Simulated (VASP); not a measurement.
# Cu3B (P-31m) in VASP: single point with PBE

Aim: the single point of Cu3B with PBE.

Everything below comes from runs of VASP 6.6.1. Logs are shortened: lines on timing, memory, paths and dates and some standing lists are left out, and cuts for length are marked.

### 1 The cell of the first run

The structure is trigonal, space group P-31m (No. 162). The conventional cell has a = 4.571 Å, b = 4.571 Å, c = 4.887 Å, α = 90.00°, β = 90.00°, γ = 120.00°. Cu (site symmetry m) has 2 B at 2.06 Å and 9 Cu at 2.59 to 2.67 Å within 2.7 Å. Within 2.7 Å of B (site symmetry 32) lie 6 Cu at 2.06 Å and 3 B at 2.64 Å.

The cell was generated, and may not be a known phase.

### 2 Single point, PBE

The input, INCAR:

```
SYSTEM = Cu3B
PREC     = Accurate       ! precision mode
ENCUT    = 600            ! plane-wave cutoff, eV
EDIFF    = 1E-6           ! SCF threshold, eV
ISMEAR   = 0              ! smearing method
SIGMA    = 0.2            ! smearing width, eV
LREAL    = .FALSE.        ! projectors in reciprocal space
LASPH    = .TRUE.         ! aspherical terms in the spheres
NELM     = 120            ! most SCF steps
ALGO     = Normal         ! electronic algorithm
ISIF     = 2              ! what is computed and relaxed
LWAVE    = .FALSE.        ! write WAVECAR
LCHARG   = .FALSE.        ! write CHGCAR
GGA      = PE             ! functional
NBANDS   = 46             ! bands
GGA_COMPAT= .FALSE.
```

The input, KPOINTS:

```
Automatic mesh
0
G
  4 4 4
  0 0 0
```

The input, POSCAR:

```
Cu3B
1.0
    4.5713935682      0.0000000000      0.0000000000
   -2.2856967841      3.9589429608      0.0000000000
    0.0000000000      0.0000000000      4.8874627710
Cu B
6 2
Direct
    0.3267429688      0.0000000000      0.2184178940
    0.0000000000      0.3267429688      0.2184178940
    0.6732570312      0.6732570312      0.2184178940
    0.0000000000      0.6732570312      0.7815821060
    0.6732570312      0.0000000000      0.7815821060
    0.3267429688      0.3267429688      0.7815821060
    0.3333333333      0.6666666667      0.5000000000
    0.6666666667      0.3333333333      0.5000000000
```

Potentials or basis: VASP PAW PBE potentials, release 64 (Cu, B).

Command:

```
$ cat potpaw_PBE.64/Cu/POTCAR potpaw_PBE.64/B/POTCAR > POTCAR
$ mpirun -np 1 vasp_std > vasp.out
```

OUTCAR:

```text
SYSTEM = Cu3B
   PREC = Accurate
   ENCUT = 600
   EDIFF = 1E-6
   ISMEAR = 0
   LREAL = .FALSE.
   LASPH = .TRUE.
   NELM = 120
   ISIF = 2
   GGA = PE

 ion  position               nearest neighbor table
   1  0.327  0.000  0.218-   7 2.06   8 2.06   2 2.59   3 2.59   6 2.61   4 2.61   5 2.66   2 2.67
                             3 2.67   2 2.67   3 2.67
   2  0.000  0.327  0.218-   8 2.06   7 2.06   1 2.59   3 2.59   6 2.61   5 2.61   4 2.66   1 2.67
                             3 2.67   3 2.67   1 2.67
   3  0.673  0.673  0.218-   7 2.06   8 2.06   1 2.59   2 2.59   4 2.61   5 2.61   6 2.66   1 2.67
                             2 2.67   2 2.67   1 2.67
   4  0.000  0.673  0.782-   7 2.06   8 2.06   5 2.59   6 2.59   3 2.61   1 2.61   2 2.66   5 2.67
                             6 2.67   6 2.67   5 2.67
   5  0.673  0.000  0.782-   8 2.06   7 2.06   6 2.59   4 2.59   3 2.61   2 2.61   1 2.66   6 2.67
                             4 2.67   6 2.67   4 2.67
   6  0.327  0.327  0.782-   8 2.06   7 2.06   5 2.59   4 2.59   2 2.61   1 2.61   3 2.66   5 2.67
                             4 2.67   4 2.67   5 2.67
   7  0.333  0.667  0.500-   4 2.06   1 2.06   5 2.06   2 2.06   3 2.06   6 2.06
   8  0.667  0.333  0.500-   2 2.06   5 2.06   1 2.06   4 2.06   6 2.06   3 2.06

  LATTYP: Found a hexagonal cell.
 ALAT       =     4.5713935682
 C/A-ratio  =     1.0691406675

  Lattice vectors:

 A1 = (   4.5713935682,   0.0000000000,   0.0000000000)
 A2 = (  -2.2856967841,   3.9589429608,   0.0000000000)
 A3 = (   0.0000000000,   0.0000000000,   4.8874627710)

Analysis of symmetry for initial positions (statically):
=====================================================================
 Subroutine PRICEL returns:
 Original cell was already a primitive cell.

 Routine SETGRP: Setting up the symmetry group for a
 hexagonal supercell.

 Subroutine GETGRP returns: Found 12 space group operations
 (whereof 12 operations were pure point group operations)
 out of a pool of 24 trial point group operations.

The static configuration has the point symmetry D_3d.

Analysis of symmetry for dynamics (positions and initial velocities):
=====================================================================
 Subroutine PRICEL returns:
 Original cell was already a primitive cell.

 Routine SETGRP: Setting up the symmetry group for a
 hexagonal supercell.

 Subroutine GETGRP returns: Found 12 space group operations
 (whereof 12 operations were pure point group operations)
 out of a pool of 24 trial point group operations.

The dynamic configuration has the point symmetry D_3d.

 Subroutine INISYM returns: Found 12 space group operations
 (whereof 12 operations are pure point group operations),
 and found     1 'primitive' translations

----------------------------------------------------------------------------------------

                                     Primitive cell

  volume of cell :      88.4527

  direct lattice vectors                    reciprocal lattice vectors
     4.571393568  0.000000000  0.000000000     0.218751675  0.126296338  0.000000000
    -2.285696784  3.958942961  0.000000000     0.000000000  0.252592677  0.000000000
     0.000000000  0.000000000  4.887462771     0.000000000  0.000000000  0.204605139

  length of vectors
     4.571393568  4.571393568  4.887462771     0.252592677  0.252592677  0.204605139

  position of ions in fractional coordinates (direct lattice)
     0.326742969  0.000000000  0.218417894
     0.000000000  0.326742969  0.218417894
     0.673257031  0.673257031  0.218417894
     0.000000000  0.673257031  0.781582106
     0.673257031  0.000000000  0.781582106
     0.326742969  0.326742969  0.781582106
     0.333333333  0.666666667  0.500000000
     0.666666667  0.333333333  0.500000000

  ion indices of the primitive-cell ions
   primitive index   ion index
                 1           1
                 2           2
                 3           3
                 4           4
                 5           5
                 6           6
                 7           7
                 8           8

----------------------------------------------------------------------------------------

 KPOINTS: Automatic mesh

Automatic generation of k-mesh.
 Grid dimensions read from file:
 generate k-points for:    4    4    4

 Generating k-lattice:

  Cartesian coordinates                     Fractional coordinates (reciprocal lattice)
     0.054687919  0.031574085  0.000000000     0.250000000  0.000000000  0.000000000
     0.000000000  0.063148169  0.000000000     0.000000000  0.250000000  0.000000000
     0.000000000  0.000000000  0.051151285     0.000000000  0.000000000  0.250000000

  Length of vectors
     0.063148169  0.063148169  0.051151285

  Shift w.r.t. Gamma in fractional coordinates (k-lattice)
     0.000000000  0.000000000  0.000000000

 Subroutine IBZKPT returns following result:
 ===========================================

 Found     13 irreducible k-points:

 Following reciprocal coordinates:
            Coordinates               Weight
  0.000000  0.000000  0.000000      1.000000
  0.250000 -0.000000  0.000000      6.000000
  0.500000 -0.000000  0.000000      3.000000
  0.250000  0.250000  0.000000      6.000000
  0.000000  0.000000  0.250000      2.000000
  0.250000 -0.000000  0.250000     12.000000
  0.500000 -0.000000  0.250000      6.000000
  0.250000  0.250000  0.250000      6.000000
 -0.250000  0.500000  0.250000      6.000000
  0.000000  0.000000  0.500000      1.000000
  0.250000 -0.000000  0.500000      6.000000
  0.500000 -0.000000  0.500000      3.000000
  0.250000  0.250000  0.500000      6.000000
   k-points           NKPTS =     13   k-points in BZ     NKDIM =     13   number of bands    NBANDS=     46
   number of dos      NEDOS =    301   number of ions     NIONS =      8
   total plane-waves  NPLWV =  64000
   dimension x,y,z NGX =    40 NGY =   40 NGZ =   40
   dimension x,y,z NGXF=    80 NGYF=   80 NGZF=   80
   ions per type =               6   2
   NGX,Y,Z   is equivalent  to a cutoff of  14.55, 14.55, 13.61 a.u.
   NGXF,Y,Z  is equivalent  to a cutoff of  29.09, 29.09, 27.21 a.u.
 SYSTEM =  Cu3B
   PREC   = accura    normal or accurate (medium, high low for compatibility)
   ISTART =      0    job   : 0-new  1-cont  2-samecut
   ICHARG =      2    charge: 1-file 2-atom 10-const
   ISPIN  =      1    spin polarized calculation?
   LNONCOLLINEAR =      F non collinear calculations
   LSORBIT =      F    spin-orbit coupling
   LASPH  =      T    aspherical Exc in radial PAW
   ENCUT  =  600.0 eV  44.10 Ry    6.64 a.u.   9.13  9.13  9.76*2*pi/ulx,y,z
   NELM   =    120;   NELMIN=  2; NELMDL= -5     # of ELM steps
   EDIFF  = 0.1E-05   stopping-criterion for ELM
   LREAL  =      F    real-space projection
   EDIFFG = 0.1E-04   stopping-criterion for IOM
   NSW    =      0    number of steps for IOM
   IBRION =     -1    ionic relax: 0-MD 1-quasi-New 2-CG
   NFREE  =      0    steps in history (QN), initial steepest desc. (CG)
   ISIF   =      2    stress and relaxation
   ISYM   =      2    0-nonsym 1-usesym 2-fastsym
   POTIM  = 0.5000    time-step for ionic-motion
   TEBEG  =    0.0;   TEEND  =   0.0 temperature during run
   PSTRESS=    0.0 pullay stress
   NELECT =      72.0000    total number of electrons
   NUPDOWN=      -1.0000    fix difference up-down
   EMIN   =  10.00;   EMAX   =-10.00  energy-range for DOS
   EFERMI =   0.00;   METHOD = LEGACY
   ISMEAR =     0;   SIGMA  =   0.20  broadening in eV -4-tet -1-fermi 0-gaus
   EFERMI_NEDOS =   21; number of points for ismear=-14 and -15
   IALGO  =     38    algorithm
   IMIX   =      4    mixing-type and parameters
     AMIX     =   0.40;   BMIX     =  1.00
     AMIX_MAG =   1.60;   BMIX_MAG =  1.00
  volume/ion in A,a.u.               =      11.06        74.61
  Fermi-wavevector in a.u.,A,eV,Ry     =   1.528558  2.888556 31.789866  2.336489
  Thomas-Fermi vector in A             =   2.636300
   LORBIT       =      0    0 simple, 1 ext, 2 COOP (PROOUT), +10 PAW based schemes
   GGA     = PE    functional components
   LHFCALC =     F    Hartree Fock is set to
   AEXX    =    0.0000 exact exchange contribution
   IVDW    =     0    specifies the selected vdW correction
   LEPSILON=     F    determine dielectric tensor
   LRPA    =     F    only Hartree local field effects (RPA)
 non-spin polarized calculation
 Gauss-broadening in eV      SIGMA  =   0.20
  energy-cutoff  :      600.00
  volume of cell :       88.45
 maximum number of plane-waves:      2970
 NGX is ok and might be reduce to    40

 number of electron      72.0000001 magnetization

 Free energy of the ion-electron system (eV)
  ---------------------------------------------------
  ext. energy  EPLUGINS =         0.00000000
  ---------------------------------------------------
  free energy    TOTEN  =       -33.21309352 eV

  energy without entropy =      -33.18931581  energy(sigma->0) =      -33.20120466

 E-fermi :   7.2443     XC(G=0): -12.3744

 val. band max:        7.1800793276   @ k =   0.0000   0.0000   0.2500
 cond. band min:       7.2929978229   @ k =   0.5000  -0.0000   0.0000
 fundamental gap:      0.1129184954
 Fermi energy:         7.2442833827

 k-point     1 :       0.0000    0.0000    0.0000
  band No.  band energies     occupation
      1      -4.0626      2.00000
      2       0.6195      2.00000
      3       0.7645      2.00000
      4       1.9721      2.00000
      5       1.9721      2.00000
      6       2.0109      2.00000
[... 38 lines left out ...]
     45      12.9817      0.00000
     46      14.6549      0.00000

 k-point     2 :       0.2500   -0.0000    0.0000
  band No.  band energies     occupation
      1      -3.5688      2.00000
      2      -0.2760      2.00000
      3       1.1803      2.00000
      4       1.5699      2.00000
      5       1.7195      2.00000
      6       2.2329      2.00000
[... 38 lines left out ...]
     45      14.7775      0.00000
     46      15.5356      0.00000

 k-point     3 :       0.5000   -0.0000    0.0000
  band No.  band energies     occupation
      1      -2.5555      2.00000
      2      -1.6450      2.00000
      3       1.2296      2.00000
      4       1.5021      2.00000
      5       1.9045      2.00000
      6       2.0671      2.00000
[... 38 lines left out ...]
     45      14.8437      0.00000
     46      15.8254      0.00000

 k-point     4 :       0.2500    0.2500    0.0000
  band No.  band energies     occupation
      1      -2.6902      2.00000
      2      -1.2873      2.00000
      3       0.5216      2.00000
      4       1.7352      2.00000
      5       1.9418      2.00000
      6       2.2926      2.00000
[... 381 lines left out ...]
     45      15.0853      0.00000
     46      15.5477      0.00000

 k-point    12 :       0.5000   -0.0000    0.5000
  band No.  band energies     occupation
      1      -2.2201      2.00000
      2      -1.2992      2.00000
      3       0.8574      2.00000
      4       1.1682      2.00000
      5       1.3704      2.00000
      6       1.9349      2.00000
[... 38 lines left out ...]
     45      16.2583      0.00000
     46      16.4263      0.00000

 k-point    13 :       0.2500    0.2500    0.5000
  band No.  band energies     occupation
      1      -2.2960      2.00000
      2      -1.1251      2.00000
      3       0.5226      2.00000
      4       1.0431      2.00000
      5       1.7394      2.00000
      6       2.2276      2.00000
[... 38 lines left out ...]
     45      15.2694      0.00000
     46      16.5563      0.00000

------------------------ aborting loop because EDIFF is reached ----------------------------------------

  FORCE on cell =-STRESS in cart. coord.  units (eV):
  Direction    XX          YY          ZZ          XY          YZ          ZX
  --------------------------------------------------------------------------------------
  -------------------------------------------------------------------------------------
  Total        0.5697961      0.5697961      0.9296412      0.0000000      0.0000000     -0.0000000
  in kB       10.3209282     10.3209282     16.8389347      0.0000000      0.0000000     -0.0000000
  external PRESSURE =      12.4935970 kB  Pullay stress =       0.0000000 kB

 VOLUME and BASIS-vectors are now :
 -----------------------------------------------------------------------------
  energy-cutoff  :      600.00
  volume of cell :       88.45
      direct lattice vectors                 reciprocal lattice vectors
     4.571393568  0.000000000  0.000000000     0.218751675  0.126296338  0.000000000
    -2.285696784  3.958942961  0.000000000     0.000000000  0.252592677  0.000000000
     0.000000000  0.000000000  4.887462771     0.000000000  0.000000000  0.204605139

 POSITION                                       TOTAL-FORCE (eV/Angst)
 -----------------------------------------------------------------------------------
      1.49367      0.00000      1.06751        -0.007680      0.000000     -0.021096
     -0.74684      1.29356      1.06751         0.003840     -0.006651     -0.021096
      1.53886      2.66539      1.06751         0.003840      0.006651     -0.021096
     -1.53886      2.66539      3.81995        -0.003840      0.006651      0.021096
      3.07772      0.00000      3.81995         0.007680     -0.000000      0.021096
      0.74684      1.29356      3.81995        -0.003840     -0.006651      0.021096
     -0.00000      2.63930      2.44373        -0.000000     -0.000000      0.000000
      2.28570      1.31965      2.44373        -0.000000     -0.000000     -0.000000
 -----------------------------------------------------------------------------------
    total drift:                                0.000000      0.000000      0.000000

  FREE ENERGIE OF THE ION-ELECTRON SYSTEM (eV)
  ---------------------------------------------------
  free  energy   TOTEN  =       -33.2130935159 eV

  energy  without entropy=      -33.1893158140  energy(sigma->0) =      -33.20120466
```

Run time: 92 s. Hardware: 1 thread of Intel Xeon 8481C, shared host; peak memory 0.25 GiB.

Results:

* Free energy: -33.2131 eV
* Pressure: 1.2 GPa
* Largest force: 0.022 eV/Å
* Band gap on the k mesh: zero (bands 36 and 37 overlap by 0.90 eV)

Forces in eV/Å, atoms in the order of the input:
```
Cu  -0.008  0.000 -0.021
Cu   0.004 -0.007 -0.021
Cu   0.004  0.007 -0.021
Cu  -0.004  0.007  0.021
Cu   0.008  0.000  0.021
Cu  -0.004 -0.007  0.021
B    0.000  0.000  0.000
B    0.000  0.000  0.000
```

Caveat: the k points lie up to 0.40 Å⁻¹ apart, too coarse for converged energies and pressures of a metal.

The gap in the log of VASP goes by the Fermi energy; the results here count the filled bands.